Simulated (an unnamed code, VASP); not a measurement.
## Two plane-wave programs on Ca8CO

The input INCAR:

```
  ALGO = Normal
  DIPOL = 0.5 0.5 0.278
  EDIFF = 1E-6
  ENCUT = 520
  GGA = PE
  IDIPOL = 3
  ISIF = 2
  ISMEAR = 0
  LASPH = True
  LCHARG = True
  LDIPOL = True
  LELF = True
  LREAL = False
  LVACPOTAV = True
  LVHAR = True
  LWAVE = False
  NBANDS = 56
  NELM = 60
  PREC = Accurate
  SIGMA = 0.1
```

KPOINTS

```
k-points
0
Gamma
  4 4 1
```

Contents of POSCAR:

```
Ca8CO
1.0
    7.8132359319      0.0000000000      0.0000000000
    0.0000000000      7.8132359319      0.0000000000
    0.0000000000      0.0000000000     20.6093934330
Ca C O
8 1 1
Direct
    0.2500000000      0.2500000000      0.1940862555
    0.2500000000      0.7500000000      0.1940862555
    0.7500000000      0.2500000000      0.1940862555
    0.7500000000      0.7500000000      0.1940862555
    0.0000000000      0.0000000000      0.3206981057
    0.0000000000      0.5000000000      0.3206981057
    0.5000000000      0.0000000000      0.3206981057
    0.5000000000      0.5000000000      0.3206981057
    0.1662318909      0.7500000000      0.3595153568
    0.3337681091      0.7500000000      0.3595153568
```

Input for the unnamed code:

```yaml
crystal:
  lattice:
    - [7.8132359319, 0.0, 0.0]
    - [0.0, 7.8132359319, 0.0]
    - [0.0, 0.0, 20.609393433]
  atoms:
    - { symbol: Ca, position: [0.25, 0.25, 0.1940862555] }
    - { symbol: Ca, position: [0.25, 0.75, 0.1940862555] }
    - { symbol: Ca, position: [0.75, 0.25, 0.1940862555] }
    - { symbol: Ca, position: [0.75, 0.75, 0.1940862555] }
    - { symbol: Ca, position: [0.0, 0.0, 0.3206981057] }
    - { symbol: Ca, position: [0.0, 0.5, 0.3206981057] }
    - { symbol: Ca, position: [0.5, 0.0, 0.3206981057] }
    - { symbol: Ca, position: [0.5, 0.5, 0.3206981057] }
    - { symbol: C, position: [0.1662318909, 0.75, 0.3595153568] }
    - { symbol: O, position: [0.3337681091, 0.75, 0.3595153568] }
basis:
  ecutwfc: 420
kpoints:
  mp_grid: { grid: [4, 4, 1] }
hamiltonian:
  xc: pbe
scf:
  occupations: { method: gaussian, width: 0.1 }
output:
  forces: true
  eigenvalues: true
efield:
  axis: 3
  dipole_correction: true
  ramp_width: 0.04
```

Alike in both runs: task single point; functional PBE; k mesh 4 × 4 × 1; occupations gaussian, width 0.1 eV; no spin polarisation.

|  | VASP | unnamed code |
| --- | --- | --- |
| version | VASP 6.6.1 | unnamed code |
| potentials or method | VASP PAW PBE potentials, release 64 (Ca_sv, C, O) | scalar-relativistic, plane waves, PAW |
| plane-wave cutoff (eV) | 520 | 420 |
| valence electrons in the cell | 90 | 90 |

```tsv
	VASP	unnamed code	unnamed code less VASP
gap on the k mesh at the Fermi level (eV)	0.05	0.05	0.000
least direct gap on the mesh (eV)	0.09	0.09	0.000
rms of the force components (eV/Å)	0.336	0.363	+0.0261
```

Atom by atom the forces differ by 0.073 eV/Å (rms over components).

How long it took:

- unnamed code: 17 s of wall time on 4 threads of an Intel Xeon Platinum 8375C (Ice Lake), started by `dft run input.yaml --threads 4 --pin off --max-ram 12288MiB --backend cpu --events-out ev --progress --plain --runs-dir out`.

Each time is that of a single run on a host shared with other jobs, which can slow it. A run may also have computed things that aren't shown. The unnamed code was a development build. These times show the scale of the cost.
